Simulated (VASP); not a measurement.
Write the native input for VASP 6.6.1 that does the following.

```yaml
Task: single point
Functional: r2SCAN
Potentials_or_basis: VASP PAW PBE potentials, release 64 (Ga_d, N)
Cutoff: 520 eV
k_mesh: 12 × 12 × 6
Occupations: gaussian, width 0.05 eV
Spin: no spin polarisation
Dipole_correction: no
Further_INCAR_settings: ALGO = Normal; EDIFF = 1e-06; NBANDS = 26
```

GaN:

```
Ga N
1.0
     3.18310   -0.15915    0.00000
    -1.72938    2.83622    0.00000
     0.00000    0.00000    5.18360
Ga N
2 2
Direct
  0.33333 0.66667 0.99911
  0.66667 0.33333 0.49911
  0.33333 0.66667 0.37589
  0.66667 0.33333 0.87589
```

This cell differs from its parent crystal: strain -0.1000 x Voigt [0, 0, 0, 0, 0, 1].

These files were run (other wordings do the same):

POSCAR

```
GaN
1.0
    3.1830984331     -0.1591549216      0.0000000000
   -1.7293814219      2.8362215666      0.0000000000
    0.0000000000      0.0000000000      5.1835962460
Ga N
2 2
Direct
    0.3333333333      0.6666666667      0.9991101048
    0.6666666667      0.3333333333      0.4991101048
    0.3333333333      0.6666666667      0.3758898952
    0.6666666667      0.3333333333      0.8758898952
```

INCAR.step1

```
SYSTEM = GaN
PREC = Accurate
ENCUT = 520
ISMEAR = 0
SIGMA = 0.05
LREAL = .False.
LASPH = .True.
NELM = 80
NBANDS = 26
GGA = PE
ALGO = Normal
EDIFF = 1E-4
LWAVE = .True.
LCHARG = .False.
```

INCAR.step2

```
SYSTEM = GaN
PREC = Accurate
ENCUT = 520
EDIFF = 1E-6
ISMEAR = 0
SIGMA = 0.05
LREAL = .False.
LASPH = .True.
NELM = 80
ALGO = Normal
ISIF = 2
LWAVE = .False.
LCHARG = .True.
METAGGA = R2SCAN
LMIXTAU = .True.
LELF = .True.
LVHAR = .True.
NBANDS = 26
ISTART = 1
```

KPOINTS

```
regular mesh
0
Gamma
  12 12 6
  0 0 0
```

Potentials or basis: VASP PAW PBE potentials, release 64 (Ga_d, N).

Launch:

```sh
$ cat potpaw_PBE.64/Ga_d/POTCAR potpaw_PBE.64/N/POTCAR > POTCAR
$ cp INCAR.step1 INCAR
$ mpirun -np 1 vasp_std > vasp.out
$ cp INCAR.step2 INCAR
$ mpirun -np 1 vasp_std > vasp.out
```

Results of the run:

| Quantity | Value |
| --- | --- |
| Pressure | 2.8 GPa |
| Largest force | 1.044 eV/Å |
| Band gap on the k mesh | 2.04 eV |

Caveat: the cell differs from its parent crystal (strain -0.1000 x Voigt [0, 0, 0, 0, 0, 1]); the PAW data sets were made with another functional, which shifts forces and pressure a little.

Wall time 22 min on 1 thread of Intel Xeon 8259CL, with other jobs on the host, peak memory 0.4 GiB.
